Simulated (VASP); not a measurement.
Set up this calculation in VASP 6.6.1, as the native input.

- Task: single point
- Functional: PBE
- Dispersion: D3(BJ)
- Potentials or basis: VASP PAW PBE potentials, release 64 (Ga_d, P)
- Cutoff: 400 eV
- k mesh: 9 × 9 × 1
- Occupations: gaussian, width 0.02 eV
- Spin: no spin polarisation
- Dipole correction: yes
- Further INCAR settings: ALGO = Normal; EDIFF = 1e-06; NBANDS = 16; NELMDL = -8

The structure of GaP lies in POSCAR:

```
GaP
1.0
    3.8870000000      0.0000000000      0.0000000000
   -1.9435000000      3.3662407445      0.0000000000
    0.0000000000      0.0000000000     28.0000000000
Ga P
1 1
Direct
    0.3333333333      0.6666666667      0.5127500000
    0.6666666667      0.3333333333      0.4872500000
```

One way to write it, as run:

INCAR

```
SYSTEM = GaP
PREC = Accurate
ENCUT = 400
EDIFF = 1E-6
ISMEAR = 0
SIGMA = 0.02
LREAL = .False.
LASPH = .True.
NELM = 120
ALGO = Normal
ISIF = 2
LWAVE = .False.
LCHARG = .False.
LDIPOL = .True.
IDIPOL = 3
DIPOL = 0.5 0.5 0.500
GGA = PE
IVDW = 12
NBANDS = 16
GGA_COMPAT = .False.
NELMDL = -8
```

KPOINTS

```
Automatic mesh
0
Gamma
  9 9 1
  0 0 0
```

Potentials or basis: VASP PAW PBE potentials, release 64 (Ga_d, P).

Command:

```bash
$ cat potpaw_PBE.64/Ga_d/POTCAR potpaw_PBE.64/P/POTCAR > POTCAR
$ mpirun -np 1 vasp_std > vasp.out
```

Results of the run:

The largest force is 0.907 eV/Å, the band gap on the k mesh is 1.60 eV (least direct gap 1.85 eV) and the dispersion energy per atom is -0.128 eV.

It took 98 s on 1 thread of Intel Xeon 8481C, with other jobs on the host, peak memory 0.39 GiB.
